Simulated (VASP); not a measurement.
Wanted: the native input for a VASP 6.6.1 run.

```
Task                   : relaxation of the atoms
Functional             : PBEsol
Potentials or basis    : VASP PAW PBE potentials, release 64 (C)
Cutoff                 : 520 eV
k mesh                 : 24 × 24 × 1
Occupations            : gaussian, width 0.05 eV
Spin                   : no spin polarisation
Dipole correction      : yes
Further INCAR settings : ALGO = Normal; EDIFF = 1e-06; IBRION = 2; EDIFFG = -0.003; NSW = 100
```

The structure of C lies in POSCAR:

```
C
1.0
    2.4834134002      0.0000000000      0.0000000000
   -1.2417067001      2.1294050422      0.0000000000
    0.0000000000      0.0000000000     23.8000000000
C
2
Direct
    0.0000000000      0.0000000000      0.3361344538
    0.3333333333      0.6666666667      0.3361344538
```

These files were run (other wordings do the same):

INCAR

```
ALGO = Normal ; DIPOL = 0.5 0.5 0.336
EDIFF = 1E-6 ; EDIFFG = -0.003
ENCUT = 520 ; GGA = PS
IBRION = 2 ; IDIPOL = 3
ISIF = 2 ; ISMEAR = 0
KPAR = 4 ; LASPH = T
LCHARG = F ; LDIPOL = T
LREAL = F ; LWAVE = F
NELM = 60 ; NSW = 100
PREC = Accurate ; SIGMA = 0.05
```

KPOINTS

```
k-points
0
Gamma
  24 24 1
```

Potentials or basis: VASP PAW PBE potentials, release 64 (C).

The run is started by

```bash
$ cat potpaw_PBE.64/C/POTCAR > POTCAR
$ mpirun -np 4 vasp_std > vasp.out
```

Results of the run:

```
Energy gained by relaxing : 0.0 meV/atom
Ionic steps               : 3
```

Run time: 56 s on 4 MPI ranks on Intel(R) Xeon(R) Platinum 8488C (Sapphire Rapids), on a shared host, peak memory 0.32 GiB a rank.
